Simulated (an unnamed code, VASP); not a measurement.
**TiAl3 in VASP and in the unnamed code**

Contents of INCAR:

```
SYSTEM = TiAl3
PREC     = Accurate       ! precision mode
ENCUT    = 600            ! plane-wave cutoff, eV
EDIFF    = 1E-7           ! SCF threshold, eV
ISMEAR   = 0              ! smearing method
SIGMA    = 0.1            ! smearing width, eV
LREAL    = .False.        ! projectors in reciprocal space
LASPH    = .True.         ! aspherical terms in the spheres
NELM     = 80             ! most SCF steps
ALGO     = Normal         ! electronic algorithm
ISIF     = 3              ! what is computed and relaxed
LWAVE    = .False.        ! write WAVECAR
LCHARG   = .False.        ! write CHGCAR
GGA      = PS             ! functional
IBRION   = 2              ! ionic algorithm
NSW      = 100            ! ionic steps
EDIFFG   = -0.002         ! ionic threshold
```

KPOINTS

```
regular mesh
0
Gamma
  10 10 10
  0 0 0
```

POSCAR

```
TiAl3
1.0
    3.9556712500      0.0000000000      0.0000000000
    0.0000000000      3.9556712500      0.0000000000
    0.0000000000      0.0000000000      3.9556712500
Ti Al
1 3
Direct
    0.0000000000      0.0000000000      0.0000000000
    0.5000000000      0.5000000000      0.0000000000
    0.5000000000      0.0000000000      0.5000000000
    0.0000000000      0.5000000000      0.5000000000
```

Input for the unnamed code:

```yaml
crystal:
  lattice:
    - [3.95567125, 0.0, 0.0]
    - [0.0, 3.95567125, 0.0]
    - [0.0, 0.0, 3.95567125]
  atoms:
    - { symbol: Ti, position: [0.0, 0.0, 0.0] }
    - { symbol: Al, position: [0.5, 0.5, 0.0] }
    - { symbol: Al, position: [0.5, 0.0, 0.5] }
    - { symbol: Al, position: [0.0, 0.5, 0.5] }
basis:
  ecutwfc: 420
kpoints:
  mp_grid: { grid: [10, 10, 10] }
hamiltonian:
  xc: pbesol
  pseudopotentials: { kind: paw, paw: { folder: soft_1 } }
scf:
  occupations: { method: gaussian, width: 0.1 }
output:
  forces: true
  stress: true
  eigenvalues: true
  write_density: true
  write_potential: true
  elf: true
  volumetric_format: npy
relax:
  adjacent_minimum: "off"
  f_tol: 0.002
  max_steps: 80
  cell: { stress_tol: 0.02 }
```

Alike in both runs: task relaxation of cell and atoms; functional PBEsol; k mesh 10 × 10 × 10; occupations gaussian, width 0.1 eV; no spin polarisation.

|  | VASP | unnamed code |
| --- | --- | --- |
| version | VASP 6.6.1 | unnamed code |
| potentials or method | VASP PAW PBE potentials, release 64 (Ti_sv, Al) | scalar-relativistic, plane waves, PAW |
| plane-wave cutoff (eV) | 600 | 420 |
| valence electrons in the cell | 21 | 21 |

|  | VASP | unnamed code | unnamed code less VASP |
| --- | --- | --- | --- |
| gap on the k mesh at the Fermi level, each at its own relaxed structure (eV) | none | none | - |
| relaxed volume (Å³/atom) | 15.40 | 15.38 | -0.018 |
| relaxed length of the cell vector where the two differ most in proportion (Å) | 3.950 | 3.948 | -0.0015 |

VASP's potentials were made for PBE, not for PBEsol, and the unnamed code warns of the same on its side. A gap of «none» marks a metal or a gap that the smearing closes.

Run times:

- unnamed code: 18 s of wall time on 2 threads of an Intel Xeon at 2.6 GHz (Ice Lake), started by `dft run input.yaml --threads 2 --pin off --max-ram 6144MiB --backend cpu --events-out ev --progress --plain --runs-dir out`.

Each time is that of a single run on a host shared with other jobs, which can slow it. The unnamed code's time covers its whole relaxation, of 4 steps. The unnamed code was a development build. These times show the scale of the cost.
